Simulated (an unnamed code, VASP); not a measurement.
## Al2GaN3: VASP beside the unnamed code

```
Al Ga N
1.0
     2.22428    1.28419    4.87503
    -2.22428    1.28419    4.87503
     0.00000   -2.56838    4.87503
Al Ga N
2 1 3
Direct
  0.75951 0.75951 0.75951
  0.24049 0.24049 0.24049
  0.50000 0.50000 0.50000
  0.50000 0.50000 0.00000
  0.00000 0.50000 0.50000
  0.50000 0.00000 0.50000
```

Alike in both runs: task single point; functional PBE; k mesh 12 × 12 × 12; occupations gaussian, width 0.1 eV; no spin polarisation.

|  | VASP | unnamed code |
| --- | --- | --- |
| version | VASP 6.6.1 | unnamed code |
| potentials or method | VASP PAW PBE potentials, release 64 (Al, Ga_d, N) | scalar-relativistic, plane waves |
| plane-wave cutoff (eV) | 600 | 1143 |
| valence electrons in the cell | 34 | 34 |

The unnamed code gave:

* gap on the k mesh at the Fermi level (eV): none
* pressure (GPa): 0.2
* rms of the force components (eV/Å): 0.026

**Question.** Which values does VASP return?

**Answer.** gap on the k mesh at the Fermi level (eV): none; pressure (GPa): -0.1; rms of the force components (eV/Å): 0.003.

Atom by atom the forces differ by 0.023 eV/Å (rms over components). A gap of «none» marks a metal or a gap that the smearing closes.

Time and hardware:

- unnamed code: 79 s of wall time on 1 thread of an Arm Neoverse V2, started by `dft run input.yaml --threads 1 --pin off --max-ram 2560MiB --backend cpu --events-out ev --progress --plain --runs-dir out`.

Each run was timed once on a shared host, so it is rough. A run may also have computed things that aren't shown. The unnamed code was a development build.
